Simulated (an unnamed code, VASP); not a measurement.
# One calculation of Be16CO, two programs

Contents of INCAR:

```
PREC = Accurate
ENCUT = 1000
EDIFF = 1E-6
ISMEAR = 0
SIGMA = 0.1
LREAL = Auto
LASPH = T
NELM = 120
ALGO = Normal
ISIF = 2
LWAVE = F
LCHARG = F
LDIPOL = T
IDIPOL = 3
DIPOL = 0.5 0.5 0.309
GGA = PE
NBANDS = 36
GGA_COMPAT = F
NELMDL = -8
```

KPOINTS

```
regular mesh
0
Gamma
  6 6 1
```

The input POSCAR:

```
Be16CO
1.0
    4.5254381410      0.0000000000      0.0000000000
   -2.2627190705      3.9191443934      0.0000000000
    0.0000000000      0.0000000000     23.4761687145
Be C O
16 1 1
Direct
    0.3333333333      0.1666666667      0.1703855535
    0.3333333333      0.6666666667      0.1703855535
    0.8333333333      0.1666666667      0.1703855535
    0.8333333333      0.6666666667      0.1703855535
    0.1666666667      0.3333333333      0.2463521558
    0.1666666667      0.8333333333      0.2463521558
    0.6666666667      0.3333333333      0.2463521558
    0.6666666667      0.8333333333      0.2463521558
    0.3333333333      0.1666666667      0.3241941575
    0.3333333333      0.6666666667      0.3241941575
    0.8333333333      0.1666666667      0.3241941575
    0.8333333333      0.6666666667      0.3241941575
    0.1666666667      0.3333333333      0.4036505628
    0.1666666667      0.8333333333      0.4036505628
    0.6666666667      0.3333333333      0.4036505628
    0.6666666667      0.8333333333      0.4036505628
    0.1666666667      0.3333333333      0.4828798452
    0.3096154644      0.1903845356      0.4956685628
```

Input for the unnamed code:

```yaml
crystal:
  lattice:
    - [4.525438141, 0.0, 0.0]
    - [-2.2627190705, 3.9191443934, 0.0]
    - [0.0, 0.0, 23.4761687145]
  atoms:
    - { symbol: Be, position: [0.3333333333, 0.1666666667, 0.1703855535] }
    - { symbol: Be, position: [0.3333333333, 0.6666666667, 0.1703855535] }
    - { symbol: Be, position: [0.8333333333, 0.1666666667, 0.1703855535] }
    - { symbol: Be, position: [0.8333333333, 0.6666666667, 0.1703855535] }
    - { symbol: Be, position: [0.1666666667, 0.3333333333, 0.2463521558] }
    - { symbol: Be, position: [0.1666666667, 0.8333333333, 0.2463521558] }
    - { symbol: Be, position: [0.6666666667, 0.3333333333, 0.2463521558] }
    - { symbol: Be, position: [0.6666666667, 0.8333333333, 0.2463521558] }
    - { symbol: Be, position: [0.3333333333, 0.1666666667, 0.3241941575] }
    - { symbol: Be, position: [0.3333333333, 0.6666666667, 0.3241941575] }
    - { symbol: Be, position: [0.8333333333, 0.1666666667, 0.3241941575] }
    - { symbol: Be, position: [0.8333333333, 0.6666666667, 0.3241941575] }
    - { symbol: Be, position: [0.1666666667, 0.3333333333, 0.4036505628] }
    - { symbol: Be, position: [0.1666666667, 0.8333333333, 0.4036505628] }
    - { symbol: Be, position: [0.6666666667, 0.3333333333, 0.4036505628] }
    - { symbol: Be, position: [0.6666666667, 0.8333333333, 0.4036505628] }
    - { symbol: C, position: [0.1666666667, 0.3333333333, 0.4828798452] }
    - { symbol: O, position: [0.3096154644, 0.1903845356, 0.4956685628] }
basis:
  ecutwfc: 420
kpoints:
  mp_grid: { grid: [6, 6, 1] }
hamiltonian:
  xc: pbe
scf:
  occupations: { method: gaussian, width: 0.1 }
output:
  forces: true
  eigenvalues: true
  write_density: true
  write_potential: true
  elf: true
  volumetric_format: npy
efield:
  axis: 3
  dipole_correction: true
  ramp_width: 0.04
```

Alike in both runs: task single point; functional PBE; k mesh 6 × 6 × 1; occupations gaussian, width 0.1 eV; no spin polarisation.

|  | VASP | unnamed code |
| --- | --- | --- |
| version | VASP 6.6.1 | unnamed code |
| potentials or method | VASP PAW PBE potentials, release 64 (Be, C_h, O_h) | scalar-relativistic, plane waves, PAW |
| plane-wave cutoff (eV) | 1000 | 420 |
| valence electrons in the cell | 42 | 42 |

|  | VASP | unnamed code | unnamed code less VASP |
| --- | --- | --- | --- |
| gap on the k mesh at the Fermi level (eV) | none | none | - |
| rms of the force components (eV/Å) | 0.359 | 0.358 | -0.0004 |

Atom by atom the forces differ by 0.008 eV/Å (rms over components). A gap of «none» marks a metal or a gap that the smearing closes. With one functional, cell and mesh, what is left measures potentials, basis and numerics. The unnamed code's warnings: xc potential rough in thin density.

Time and hardware:

|  | unnamed code | VASP |
| --- | --- | --- |
| wall time | 6 s | not given |
| run on | 4 threads | 1 core |
| processor | AMD EPYC 7R13 (Zen 3) | Intel Xeon Platinum 8488C (Sapphire Rapids) |
| launch command | `dft run input.yaml --threads 4 --pin off --max-ram 12288MiB --backend cpu --events-out ev --progress --plain --runs-dir out` | `mpirun -np 1 vasp_std > vasp.out` |

Each time is that of a single run on a host shared with other jobs, which can slow it. A run may also have computed things that aren't shown. The unnamed code was a development build.
